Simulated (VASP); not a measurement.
# ZnS (F-43m) in VASP: relaxation of cell and atoms with PBE+D3(BJ)

Aim: the relaxation of cell and atoms of ZnS with PBE+D3(BJ).

All numbers are computed with VASP 6.6.1; they aren't measurements. Logs are shortened: lines on timing, memory, paths and dates and some standing lists are left out, and cuts for length are marked.

## (1) The cell of the first run

It takes space group F-43m (No. 216, cubic). The conventional cell has a = 5.387 Å, b = 5.387 Å, c = 5.387 Å, α = 90.00°, β = 90.00°, γ = 90.00°. Zn (site symmetry -43m) has 4 S at 2.33 Å within 3.1 Å. S (site symmetry -43m) has 4 Zn at 2.33 Å within 3.1 Å.

## (2) Relaxation of cell and atoms, PBE+D3(BJ)

INCAR reads:

```
SYSTEM = ZnS
  ALGO = Normal
  EDIFF = 1E-7
  EDIFFG = -0.02
  ENCUT = 500
  GGA = PE
  GGA_COMPAT = .FALSE.
  IBRION = 2
  ISIF = 3
  ISMEAR = 0
  IVDW = 12
  LASPH = .TRUE.
  LCHARG = .FALSE.
  LREAL = .FALSE.
  LWAVE = .FALSE.
  NELM = 120
  NELMIN = 4
  NSW = 70
  PREC = Accurate
  SIGMA = 0.02
```

KPOINTS reads:

```
k-points
0
G
  10 10 10
  0 0 0
```

POSCAR reads:

```
ZnS
1.0
    0.0000000000      2.6936830000      2.6936830000
    2.6936830000      0.0000000000      2.6936830000
    2.6936830000      2.6936830000      0.0000000000
Zn S
1 1
Direct
    0.0000000000      0.0000000000      0.0000000000
    0.2500000000      0.2500000000      0.2500000000
```

Potentials or basis: VASP PAW PBE potentials, release 64 (Zn, S).

Run with:

```bash
$ cat potpaw_PBE.64/Zn/POTCAR potpaw_PBE.64/S/POTCAR > POTCAR
$ mpirun -np 1 vasp_std > vasp.out
```

OUTCAR:

```text
SYSTEM = ZnS
   EDIFF = 1E-7
   EDIFFG = -0.02
   ENCUT = 500
   GGA = PE
   IBRION = 2
   ISIF = 3
   ISMEAR = 0
   IVDW = 12
   LASPH = .TRUE.
   LREAL = .FALSE.
   NELM = 120
   NELMIN = 4
   NSW = 70
   PREC = Accurate
 IVDW          = 12

 ion  position               nearest neighbor table
   1  0.000  0.000  0.000-   2 2.33   2 2.33   2 2.33   2 2.33
   2  0.250  0.250  0.250-   1 2.33   1 2.33   1 2.33   1 2.33

  LATTYP: Found a face centered cubic cell.
 ALAT       =     5.3873660000

  Lattice vectors:

 A1 = (   0.0000000000,   2.6936830000,   2.6936830000)
 A2 = (   2.6936830000,   0.0000000000,   2.6936830000)
 A3 = (   2.6936830000,   2.6936830000,   0.0000000000)

Analysis of symmetry for initial positions (statically):
=====================================================================
 Subroutine PRICEL returns:
 Original cell was already a primitive cell.

 Routine SETGRP: Setting up the symmetry group for a
 face centered cubic supercell.

 Subroutine GETGRP returns: Found 24 space group operations
 (whereof 24 operations were pure point group operations)
 out of a pool of 48 trial point group operations.

The static configuration has the point symmetry T_d .

Analysis of symmetry for dynamics (positions and initial velocities):
=====================================================================
 Subroutine PRICEL returns:
 Original cell was already a primitive cell.

 Routine SETGRP: Setting up the symmetry group for a
 face centered cubic supercell.

 Subroutine GETGRP returns: Found 24 space group operations
 (whereof 24 operations were pure point group operations)
 out of a pool of 48 trial point group operations.

The dynamic configuration has the point symmetry T_d .

 Subroutine INISYM returns: Found 24 space group operations
 (whereof 24 operations are pure point group operations),
 and found     1 'primitive' translations

----------------------------------------------------------------------------------------

                                     Primitive cell

  volume of cell :      39.0903

  direct lattice vectors                    reciprocal lattice vectors
     0.000000000  2.693683000  2.693683000    -0.185619466  0.185619466  0.185619466
     2.693683000  0.000000000  2.693683000     0.185619466 -0.185619466  0.185619466
     2.693683000  2.693683000  0.000000000     0.185619466  0.185619466 -0.185619466

  length of vectors
     3.809443031  3.809443031  3.809443031     0.321502346  0.321502346  0.321502346

  position of ions in fractional coordinates (direct lattice)
     0.000000000  0.000000000  0.000000000
     0.250000000  0.250000000  0.250000000

  ion indices of the primitive-cell ions
   primitive index   ion index
                 1           1
                 2           2

----------------------------------------------------------------------------------------

 KPOINTS: k-points

Automatic generation of k-mesh.
 Grid dimensions read from file:
 generate k-points for:   10   10   10

 Generating k-lattice:

  Cartesian coordinates                     Fractional coordinates (reciprocal lattice)
    -0.018561947  0.018561947  0.018561947     0.100000000  0.000000000  0.000000000
     0.018561947 -0.018561947  0.018561947     0.000000000  0.100000000  0.000000000
     0.018561947  0.018561947 -0.018561947     0.000000000  0.000000000  0.100000000

  Length of vectors
     0.032150235  0.032150235  0.032150235

  Shift w.r.t. Gamma in fractional coordinates (k-lattice)
     0.000000000  0.000000000  0.000000000

 Subroutine IBZKPT returns following result:
 ===========================================
[... 60 lines left out ...]
   NUPDOWN=      -1.0000    fix difference up-down
   EMIN   =  10.00;   EMAX   =-10.00  energy-range for DOS
   EFERMI =   0.00;   METHOD = LEGACY
   ISMEAR =     0;   SIGMA  =   0.02  broadening in eV -4-tet -1-fermi 0-gaus
   EFERMI_NEDOS =   21; number of points for ismear=-14 and -15
   IALGO  =     38    algorithm
   IMIX   =      4    mixing-type and parameters
     AMIX     =   0.40;   BMIX     =  1.00
     AMIX_MAG =   1.60;   BMIX_MAG =  1.00
  volume/ion in A,a.u.               =      19.55       131.90
  Fermi-wavevector in a.u.,A,eV,Ry     =   1.264181  2.388955 21.744192  1.598153
  Thomas-Fermi vector in A             =   2.397499
   LORBIT       =      0    0 simple, 1 ext, 2 COOP (PROOUT), +10 PAW based schemes
   GGA     = PE    functional components
   LHFCALC =     F    Hartree Fock is set to
   AEXX    =    0.0000 exact exchange contribution
   IVDW    =    12    specifies the selected vdW correction
   LEPSILON=     F    determine dielectric tensor
   LRPA    =     F    only Hartree local field effects (RPA)
 conjugate gradient relaxation of ions
 non-spin polarized calculation
 Gauss-broadening in eV      SIGMA  =   0.02
  energy-cutoff  :      500.00
  volume of cell :       39.09
 maximum number of plane-waves:      1006
   NGX = 13   NGY = 13   NGZ = 13

--------------------------------------- Ionic step        1  -------------------------------------------

 number of electron      18.0000006 magnetization

 Free energy of the ion-electron system (eV)
  ---------------------------------------------------
  ext. energy  EPLUGINS =         0.00000000
  ---------------------------------------------------
  free energy    TOTEN  =        -6.84223577 eV

  energy without entropy =       -6.84223577  energy(sigma->0) =       -6.84223577

------------------------ aborting loop because EDIFF is reached ----------------------------------------

 Edisp (eV)   -0.62270

 E8    (eV) :    -0.2450

  FORCE on cell =-STRESS in cart. coord.  units (eV):
  Direction    XX          YY          ZZ          XY          YZ          ZX
  --------------------------------------------------------------------------------------
  -------------------------------------------------------------------------------------
  Total      -0.08173    -0.08173    -0.08173    -0.00000     0.00000    -0.00000
  in kB      -3.34994    -3.34994    -3.34994    -0.00000     0.00000    -0.00000
  external pressure =       -3.35 kB  Pullay stress =        0.00 kB

 VOLUME and BASIS-vectors are now :
 -----------------------------------------------------------------------------
  energy-cutoff  :      500.00
  volume of cell :       39.09
      direct lattice vectors                 reciprocal lattice vectors
     0.000000000  2.693683000  2.693683000    -0.185619466  0.185619466  0.185619466
     2.693683000  0.000000000  2.693683000     0.185619466 -0.185619466  0.185619466
     2.693683000  2.693683000  0.000000000     0.185619466  0.185619466 -0.185619466

 POSITION                                       TOTAL-FORCE (eV/Angst)
 -----------------------------------------------------------------------------------
      0.00000      0.00000      0.00000         0.000000      0.000000      0.000000
      1.34684      1.34684      1.34684        -0.000000     -0.000000     -0.000000
 -----------------------------------------------------------------------------------
    total drift:                                0.000001      0.000001      0.000000

  FREE ENERGIE OF THE ION-ELECTRON SYSTEM (eV)
  ---------------------------------------------------
  free  energy   TOTEN  =        -7.4649317300 eV

  energy  without entropy=       -7.4649317300  energy(sigma->0) =       -7.46493173

--------------------------------------- Ionic step        2  -------------------------------------------

 number of electron      18.0000010 magnetization

 Free energy of the ion-electron system (eV)
  ---------------------------------------------------
  ext. energy  EPLUGINS =         0.00000000
  ---------------------------------------------------
  free energy    TOTEN  =        -6.83833539 eV

  energy without entropy =       -6.83833539  energy(sigma->0) =       -6.83833539

 E-fermi :   2.4109     XC(G=0):  -9.7016

 val. band max:        2.2493901934   @ k =   0.0000   0.0000   0.0000
 cond. band min:       4.4308924251   @ k =   0.0000   0.0000   0.0000
 fundamental gap:      2.1815022317
 Fermi energy:         2.4109133622

 k-point     1 :       0.0000    0.0000    0.0000
  band No.  band energies     occupation
      1     -10.9980      2.00000
      2      -4.1508      2.00000
      3      -4.1508      2.00000
      4      -4.1508      2.00000
      5      -3.6344      2.00000
      6      -3.6344      2.00000
      7       2.2494      2.00000
      8       2.2494      2.00000
      9       2.2494      2.00000
     10       4.4309      0.00000
     11       8.6352      0.00000
     12       8.6352      0.00000
     13       8.6352      0.00000
[... 354 lines left out ...]
  band No.  band energies     occupation
      1     -10.0108      2.00000
      2      -4.1772      2.00000
      3      -3.8972      2.00000
      4      -3.8882      2.00000
      5      -3.6108      2.00000
      6      -3.5749      2.00000
      7      -1.5398      2.00000
      8       0.2186      2.00000
      9       0.4317      2.00000
     10       6.2924      0.00000
     11       6.9681      0.00000
     12      11.0843      0.00000
     13      12.0254      0.00000

 [... further k-points ...]

------------------------ aborting loop because EDIFF is reached ----------------------------------------

 Edisp (eV)   -0.62677

 E8    (eV) :    -0.2466

  FORCE on cell =-STRESS in cart. coord.  units (eV):
  Direction    XX          YY          ZZ          XY          YZ          ZX
  --------------------------------------------------------------------------------------
  -------------------------------------------------------------------------------------
  Total       0.02715     0.02715     0.02715     0.00000    -0.00000     0.00000
  in kB       1.11933     1.11933     1.11933     0.00000    -0.00000     0.00000
  external pressure =        1.12 kB  Pullay stress =        0.00 kB

 VOLUME and BASIS-vectors are now :
 -----------------------------------------------------------------------------
  energy-cutoff  :      500.00
  volume of cell :       38.86
      direct lattice vectors                 reciprocal lattice vectors
    -0.000000000  2.688372393  2.688372393    -0.185986138  0.185986138  0.185986138
     2.688372393  0.000000000  2.688372393     0.185986138 -0.185986138  0.185986138
     2.688372393  2.688372393  0.000000000     0.185986138  0.185986138 -0.185986138

 POSITION                                       TOTAL-FORCE (eV/Angst)
 -----------------------------------------------------------------------------------
      0.00000      0.00000      0.00000        -0.000000     -0.000000     -0.000000
      1.34419      1.34419      1.34419         0.000000      0.000000      0.000000
 -----------------------------------------------------------------------------------
    total drift:                                0.000001      0.000001      0.000001

  FREE ENERGIE OF THE ION-ELECTRON SYSTEM (eV)
  ---------------------------------------------------
  free  energy   TOTEN  =        -7.4651021501 eV

  energy  without entropy=       -7.4651021501  energy(sigma->0) =       -7.46510215

 reached required accuracy - stopping structural energy minimisation
```

Run time: 63 s. Hardware: 1 thread of Intel Xeon 8481C, shared host; peak memory 0.17 GiB.

What came out:

* Free energy: -7.4651 eV
* Relaxed volume: 19.43 Å³/atom
* Relaxed cell: a = 3.802 Å, b = 3.802 Å, c = 3.802 Å, α = 60.00°, β = 60.00°, γ = 60.00°
* Space group after relaxing (to 0.1 Å): F-43m (No. 216)
* Energy gained by relaxing: 0.1 meV/atom
* Ionic steps: 2
* Pressure after relaxing: 0.1 GPa
* Band gap on the k mesh: 2.18 eV
* Dispersion energy per atom: -0.313 eV

The path:
| step | energy change (eV) | largest force (eV/Å) | pressure (GPa) | volume (Å³) |
| --- | --- | --- | --- | --- |
| 1 | 0.0000 | 0.0000 | -0.33 | 39.09 |
| 2 | -0.0002 | 0.0000 | 0.11 | 38.86 |

Final structure:
```
CELL_PARAMETERS angstrom
0.00000 2.68837 2.68837
2.68837 0.00000 2.68837
2.68837 2.68837 0.00000
ATOMIC_POSITIONS crystal
Zn 0.00000 0.00000 0.00000
S 0.25000 0.25000 0.25000
```
